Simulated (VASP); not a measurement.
# Ge (Fd-3m) in VASP: notebook, part 2 of 2

VASP 6.6.1.

## 3. Single point, PBE+D3(BJ)

This run uses another cell than the first one, of 22.91 Å³/atom.

INCAR

```
SYSTEM = Ge
PREC     = Accurate       ! precision mode
ENCUT    = 500            ! plane-wave cutoff, eV
EDIFF    = 1E-6           ! SCF threshold, eV
ISMEAR   = 0              ! smearing method
SIGMA    = 0.1            ! smearing width, eV
LREAL    = .False.        ! projectors in reciprocal space
LASPH    = .True.         ! aspherical terms in the spheres
NELM     = 120            ! most SCF steps
ALGO     = Normal         ! electronic algorithm
ISIF     = 2              ! what is computed and relaxed
LWAVE    = .False.        ! write WAVECAR
LCHARG   = .False.        ! write CHGCAR
GGA      = PE             ! functional
IVDW     = 12             ! dispersion correction
NBANDS   = 21             ! bands
GGA_COMPAT= .False.
```

KPOINTS

```
Automatic mesh
0
Gamma
  6 6 6
  0 0 0
```

POSCAR

```
Ge
1.0
    0.0000000000      2.8400000000      2.8400000000
    2.8400000000      0.0000000000      2.8400000000
    2.8400000000      2.8400000000      0.0000000000
Ge
2
Direct
    0.0000000000      0.0000000000      0.0000000000
    0.2500000000      0.2500000000      0.2500000000
```

Potentials or basis: VASP PAW PBE potentials, release 64 (Ge_d).

Started as:

```console
cat potpaw_PBE.64/Ge_d/POTCAR > POTCAR
mpirun -np 1 vasp_std > vasp.out
```

OUTCAR:

```text
SYSTEM = Ge
   PREC = Accurate
   ENCUT = 500
   EDIFF = 1E-6
   ISMEAR = 0
   LREAL = .False.
   LASPH = .True.
   NELM = 120
   ISIF = 2
   GGA = PE
   IVDW = 12
 IVDW          = 12

 ion  position               nearest neighbor table
   1  0.000  0.000  0.000-   2 2.46   2 2.46   2 2.46   2 2.46
   2  0.250  0.250  0.250-   1 2.46   1 2.46   1 2.46   1 2.46

  LATTYP: Found a face centered cubic cell.
 ALAT       =     5.6800000000

  Lattice vectors:

 A1 = (   0.0000000000,   2.8400000000,   2.8400000000)
 A2 = (   2.8400000000,   0.0000000000,   2.8400000000)
 A3 = (   2.8400000000,   2.8400000000,   0.0000000000)

Analysis of symmetry for initial positions (statically):
=====================================================================
 Subroutine PRICEL returns:
 Original cell was already a primitive cell.

 Routine SETGRP: Setting up the symmetry group for a
 face centered cubic supercell.

 Subroutine GETGRP returns: Found 48 space group operations
 (whereof 24 operations were pure point group operations)
 out of a pool of 48 trial point group operations.

The static configuration has the point symmetry T_d .
 The point group associated with its full space group is O_h .

Analysis of symmetry for dynamics (positions and initial velocities):
=====================================================================
 Subroutine PRICEL returns:
 Original cell was already a primitive cell.

 Routine SETGRP: Setting up the symmetry group for a
 face centered cubic supercell.

 Subroutine GETGRP returns: Found 48 space group operations
 (whereof 24 operations were pure point group operations)
 out of a pool of 48 trial point group operations.

The dynamic configuration has the point symmetry T_d .
 The point group associated with its full space group is O_h .

 Subroutine INISYM returns: Found 48 space group operations
 (whereof 24 operations are pure point group operations),
 and found     1 'primitive' translations

[... 103 lines left out ...]
   IMIX   =      4    mixing-type and parameters
     AMIX     =   0.40;   BMIX     =  1.00
     AMIX_MAG =   1.60;   BMIX_MAG =  1.00
  volume/ion in A,a.u.               =      22.91       154.58
  Fermi-wavevector in a.u.,A,eV,Ry     =   1.389310  2.625415 26.261725  1.930182
  Thomas-Fermi vector in A             =   2.513353
   LORBIT       =      0    0 simple, 1 ext, 2 COOP (PROOUT), +10 PAW based schemes
   GGA     = PE    functional components
   LHFCALC =     F    Hartree Fock is set to
   AEXX    =    0.0000 exact exchange contribution
   IVDW    =    12    specifies the selected vdW correction
   LEPSILON=     F    determine dielectric tensor
   LRPA    =     F    only Hartree local field effects (RPA)
 non-spin polarized calculation
 Gauss-broadening in eV      SIGMA  =   0.10
  energy-cutoff  :      500.00
  volume of cell :       45.81
 maximum number of plane-waves:      1211
 NGX is ok and might be reduce to    30

 number of electron      28.0000012 magnetization

 Free energy of the ion-electron system (eV)
  ---------------------------------------------------
  ext. energy  EPLUGINS =         0.00000000
  ---------------------------------------------------
  free energy    TOTEN  =        -8.97590029 eV

  energy without entropy =       -8.97483170  energy(sigma->0) =       -8.97536599

 E-fermi :   4.9136     XC(G=0):  -9.8617

 val. band max:        4.8881874474   @ k =   0.0000   0.0000   0.0000
 cond. band min:       5.0363877421   @ k =   0.5000   0.0000   0.0000
 fundamental gap:      0.1482002948
 Fermi energy:         4.9135928837

 k-point     1 :       0.0000    0.0000    0.0000
  band No.  band energies     occupation
      1     -19.9067      2.00000
      2     -19.9067      2.00000
      3     -19.9067      2.00000
      4     -19.8715      2.00000
      5     -19.8715      2.00000
      6     -19.6672      2.00000
[... 373 lines left out ...]
     20      15.8409      0.00000
     21      17.7511      0.00000

------------------------ aborting loop because EDIFF is reached ----------------------------------------

 Edisp (eV)   -0.58710

 E8    (eV) :    -0.2631

  FORCE on cell =-STRESS in cart. coord.  units (eV):
  Direction    XX          YY          ZZ          XY          YZ          ZX
  --------------------------------------------------------------------------------------
  -------------------------------------------------------------------------------------
  Total       0.18131     0.18131     0.18131     0.00000     0.00000     0.00000
  in kB       6.34077     6.34077     6.34077     0.00000     0.00000     0.00000
  external pressure =        6.34 kB  Pullay stress =        0.00 kB

 VOLUME and BASIS-vectors are now :
 -----------------------------------------------------------------------------
  energy-cutoff  :      500.00
  volume of cell :       45.81
      direct lattice vectors                 reciprocal lattice vectors
     0.000000000  2.840000000  2.840000000    -0.176056338  0.176056338  0.176056338
     2.840000000  0.000000000  2.840000000     0.176056338 -0.176056338  0.176056338
     2.840000000  2.840000000  0.000000000     0.176056338  0.176056338 -0.176056338

 POSITION                                       TOTAL-FORCE (eV/Angst)
 -----------------------------------------------------------------------------------
      0.00000      0.00000      0.00000        -0.000000      0.000000     -0.000000
      1.42000      1.42000      1.42000         0.000000     -0.000000      0.000000
 -----------------------------------------------------------------------------------
    total drift:                                0.000000      0.000000      0.000000

  FREE ENERGIE OF THE ION-ELECTRON SYSTEM (eV)
  ---------------------------------------------------
  free  energy   TOTEN  =        -9.5630043025 eV

  energy  without entropy=       -9.5619357172  energy(sigma->0) =       -9.56247001
```

OSZICAR:

```text
N       E                     dE             d eps       ncg     rms          rms(c)
DAV:   1     0.189007745203E+03    0.18901E+03   -0.14210E+04   746   0.357E+03
DAV:   2     0.186396258304E+02   -0.17037E+03   -0.16526E+03   672   0.633E+02
DAV:   3    -0.820394902374E+01   -0.26844E+02   -0.26675E+02   762   0.142E+02
DAV:   4    -0.904861362846E+01   -0.84466E+00   -0.84401E+00   777   0.297E+01
DAV:   5    -0.906232714176E+01   -0.13714E-01   -0.13713E-01   755   0.413E+00    0.317E+00
DAV:   6    -0.900411505265E+01    0.58212E-01   -0.21120E-02   787   0.143E+00    0.188E+00
DAV:   7    -0.897389962325E+01    0.30215E-01   -0.48640E-02   763   0.195E+00    0.149E-01
DAV:   8    -0.897570344830E+01   -0.18038E-02   -0.59231E-03   742   0.918E-01    0.439E-02
DAV:   9    -0.897588278943E+01   -0.17934E-03   -0.25556E-04   737   0.204E-01    0.153E-02
DAV:  10    -0.897589834355E+01   -0.15554E-04   -0.33009E-05   864   0.611E-02    0.642E-03
DAV:  11    -0.897590023306E+01   -0.18895E-05   -0.47049E-06   683   0.328E-02    0.146E-03
DAV:  12    -0.897590028604E+01   -0.52980E-07   -0.14086E-07   451   0.562E-03
   1 F= -.95630043E+01 E0= -.95624700E+01  d E =-.106859E-02
```

Wall time 15 s (1 thread of Intel Xeon (Emerald Rapids), shared host); peak memory 0.16 GiB.

Results:

| Quantity | Value |
| --- | --- |
| Free energy | -9.5630 eV |
| Pressure | 0.6 GPa |
| Band gap on the k mesh | zero (filled and empty bands touch) |
| Dispersion energy per atom | -0.294 eV |

Caveat: semilocal functionals underestimate gaps, and a narrow one can read as zero.

## 4. Single point, PBE+D3(BJ)

INCAR

```
  PREC = Accurate
  ENCUT = 500
  EDIFF = 1E-6
  ISMEAR = 0
  SIGMA = 0.1
  LREAL = F
  LASPH = T
  NELM = 120
  ALGO = Normal
  ISIF = 2
  LWAVE = F
  LCHARG = F
  GGA = PE
  IVDW = 12
  NBANDS = 21
  GGA_COMPAT = F
```

KPOINTS

```
Automatic mesh
0
Gamma
  12 12 12
```

POSCAR

```
Ge
1.0
    0.0000000000      2.8500629728      2.8500629728
    2.8500629728      0.0000000000      2.8500629728
    2.8500629728      2.8500629728      0.0000000000
Ge
2
Direct
    0.0000000000      0.0000000000      0.0000000000
    0.2500000000      0.2500000000      0.2500000000
```

Started as:

```console
cat potpaw_PBE.64/Ge_d/POTCAR > POTCAR
mpirun -np 1 vasp_std > vasp.out
```

It took 41 s on 1 thread of Intel Xeon (Emerald Rapids), shared host; peak memory 0.2 GiB.

Results (log left out):

| Property | Result |
| --- | --- |
| Free energy | -9.6073 eV |
| Pressure | -0.2 GPa |
| Band gap on the k mesh | zero (filled and empty bands touch) |
| Dispersion energy per atom | -0.290 eV |

Levels at points of the mesh, in eV from the Fermi level:
| k point | band 10 | band 11 | band 12 | band 13 | band 14 | band 15 | band 16 | band 17 | band 18 | band 19 |
| --- | --- | --- | --- | --- | --- | --- | --- | --- | --- | --- |
| (0.00, 0.00, 0.00) | -24.56 | -12.62 | -0.18 | -0.02 | -0.02 | -0.02 | 2.53 | 2.53 | 2.53 | 6.36 |
| (0.50, 0.00, 0.00) | -24.53 | -10.58 | -7.51 | -1.39 | -1.39 | 0.10 | 3.72 | 3.72 | 7.11 | 10.41 |
| (0.50, 0.50, 0.00) | -24.52 | -8.82 | -8.82 | -3.01 | -3.01 | 0.77 | 0.77 | 9.32 | 9.32 | 11.37 |

Caveat: semilocal functionals underestimate gaps, and a narrow one can read as zero.

## 5. Relaxation of cell and atoms, PBE+D3(BJ)

This run uses another cell than the first one, of 22.91 Å³/atom.

INCAR

```
SYSTEM = Ge
PREC = Accurate ; ENCUT = 500
EDIFF = 1E-7 ; ISMEAR = 0
SIGMA = 0.1 ; LREAL = .FALSE.
LASPH = .TRUE. ; NELM = 120
ALGO = Normal ; ISIF = 3
LWAVE = .FALSE. ; LCHARG = .FALSE.
GGA = PE ; IVDW = 12
IBRION = 2 ; NSW = 100
EDIFFG = -0.002 ; GGA_COMPAT = .FALSE.
NELMIN = 4
```

KPOINTS

```
Automatic mesh
0
G
  12 12 12
  0 0 0
```

POSCAR

```
Ge
1.0
    0.0000000000      2.8400000000      2.8400000000
    2.8400000000      0.0000000000      2.8400000000
    2.8400000000      2.8400000000      0.0000000000
Ge
2
Direct
    0.0000000000      0.0000000000      0.0000000000
    0.2500000000      0.2500000000      0.2500000000
```

Started as:

```console
cat potpaw_PBE.64/Ge_d/POTCAR > POTCAR
mpirun -np 1 vasp_std > vasp.out
```

Wall time 3.1 min (1 thread of Intel Xeon (Emerald Rapids), shared host); peak memory 0.21 GiB.

The run converged. Its results:

| Property | Result |
| --- | --- |
| Free energy | -9.6071 eV |
| Relaxed volume | 23.10 Å³/atom |
| Relaxed cell | a = 4.028 Å, b = 4.028 Å, c = 4.028 Å, α = 60.00°, β = 60.00°, γ = 60.00° |
| Space group after relaxing (to 0.1 Å) | Fd-3m (No. 227) |
| Energy gained by relaxing | 0.3 meV/atom |
| Ionic steps | 7 |
| Pressure after relaxing | 0.0 GPa |
| Band gap on the k mesh | zero (filled and empty bands touch) |
| Dispersion energy per atom | -0.291 eV |

The path:
```csv
step,energy change (eV),largest force (eV/Å),pressure (GPa),volume (Å³)
1,0.0000,0.0000,0.51,45.81
2,-0.0006,0.0000,-0.12,46.30
3,-0.0007,0.0000,-0.04,46.22
4,-0.0007,0.0000,0.03,46.19
5,-0.0007,0.0000,-0.02,46.20
6,-0.0007,0.0000,0.05,46.19
7,-0.0007,0.0000,-0.01,46.20
```

Final structure:
```
Ge
1.0
     0.00000    2.84797    2.84797
     2.84797    0.00000    2.84797
     2.84797    2.84797    0.00000
Ge
2
Cartesian
  0.0000 0.0000 0.0000
  1.4240 1.4240 1.4240
```

Levels at points of the mesh, in eV from the Fermi level:
| k point | band 10 | band 11 | band 12 | band 13 | band 14 | band 15 | band 16 | band 17 | band 18 |
| --- | --- | --- | --- | --- | --- | --- | --- | --- | --- |
| (0.00, 0.00, 0.00) | -24.56 | -12.64 | -0.17 | -0.02 | -0.02 | -0.02 | 2.53 | 2.53 | 2.53 |
| (0.50, 0.00, 0.00) | -24.53 | -10.60 | -7.52 | -1.39 | -1.39 | 0.11 | 3.72 | 3.72 | 7.10 |
| (0.50, 0.50, 0.00) | -24.52 | -8.83 | -8.83 | -3.02 | -3.02 | 0.76 | 0.76 | 9.33 | 9.33 |

Caveat: semilocal functionals underestimate gaps, and a narrow one can read as zero.

## 6. Summary

```csv
task,cell,k mesh,gap on the mesh (eV),pressure (GPa)
single point,"a = 4.031 Å, angles 60.0°, 2 atoms",12 × 12 × 12,none,-0.2
single point,"a = 4.016 Å, angles 60.0°, 2 atoms",6 × 6 × 6,none,0.6
relaxation of cell and atoms,"relaxed from a = 4.016 Å, angles 60.0°, 2 atoms",12 × 12 × 12,none,0.0
```

Alike in all rows: level PBE+D3(BJ); potentials or basis VASP PAW PBE potentials, release 64 (Ge_d); no spin polarisation; cutoff (eV) 500; smearing gaussian 0.1 eV.

Caveats: semilocal functionals underestimate gaps, and a narrow one can read as zero.

Absolute energies hang on the potentials; compare differences alone.

The gap in the log of VASP goes by the Fermi energy; the results here count the filled bands.